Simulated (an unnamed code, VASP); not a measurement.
**CdO: VASP beside the unnamed code**

The input POSCAR:

```
CdO
1.0
    0.0000000000      2.3120028068      2.3120028068
    2.3120028068      0.0000000000      2.3120028068
    2.3120028068      2.3120028068      0.0000000000
Cd O
1 1
Direct
    0.0000000000      0.0000000000      0.0000000000
    0.5000000000      0.5000000000      0.5000000000
```

INCAR.step1

```
PREC = Accurate
ENCUT = 770
ISMEAR = 0
SIGMA = 0.05
LREAL = False
LASPH = True
NELM = 120
NBANDS = 20
GGA = PE
ALGO = Normal
EDIFF = 1E-5
LWAVE = True
LCHARG = False
GGA_COMPAT = False
```

File INCAR.step2:

```
PREC = Accurate
ENCUT = 770
EDIFF = 1E-6
ISMEAR = 0
SIGMA = 0.05
LREAL = False
LASPH = True
NELM = 120
ALGO = Normal
ISIF = 2
LWAVE = False
LCHARG = False
METAGGA = R2SCAN
LMIXTAU = True
LUSE_VDW = True
IVDW_NL = 2
BPARAM = 11.95
CPARAM = 0.0093
NBANDS = 20
ISTART = 1
GGA_COMPAT = False
```

The input KPOINTS:

```
Automatic mesh
0
Gamma
  8 8 8
```

Input for the unnamed code:

```yaml
crystal:
  lattice:
    - [0.0, 2.3120028068, 2.3120028068]
    - [2.3120028068, 0.0, 2.3120028068]
    - [2.3120028068, 2.3120028068, 0.0]
  atoms:
    - { symbol: Cd, position: [0.0, 0.0, 0.0] }
    - { symbol: O, position: [0.5, 0.5, 0.5] }
basis:
  ecutwfc: 500
  ecutrho_ratio: 4
kpoints:
  mp_grid: { grid: [8, 8, 8] }
hamiltonian:
  xc: r2scan
  dispersion: rvv10
scf:
  occupations: { method: gaussian, width: 0.05 }
output:
  forces: true
  stress: true
  eigenvalues: true
```

Alike in both runs: task single point; functional r2SCAN; dispersion rVV10; k mesh 8 × 8 × 8; occupations gaussian, width 0.05 eV; no spin polarisation.

|  | VASP | unnamed code |
| --- | --- | --- |
| version | VASP 6.6.1 | unnamed code |
| potentials or method | VASP PAW PBE potentials, release 64 (Cd_sv_GW, O) | scalar-relativistic, plane waves, PAW |
| plane-wave cutoff (eV) | 770 | 500 |
| valence electrons in the cell | 26 | 26 |

VASP gave:

```
gap on the k mesh at the Fermi level (eV) : 0.18
least direct gap on the mesh (eV)         : 1.77
pressure (GPa)                            : 6.6
```

**Question.** Estimate the unnamed code's values.

**Answer.** gap on the k mesh at the Fermi level (eV): 0.17; least direct gap on the mesh (eV): 1.76; pressure (GPa): 6.9.

VASP's potentials were made for PBE, not for r2SCAN.

Time and hardware:

- unnamed code: 1.1 s of wall time on 4 threads of an Arm Neoverse V1, started by `dft run input.yaml --threads 4 --pin off --max-ram 8192MiB --backend cpu --events-out ev --progress --plain --runs-dir out`.

Each time is that of a single run on a shared host, so it is rough. A time includes anything else that the run computed. The unnamed code was a development build.
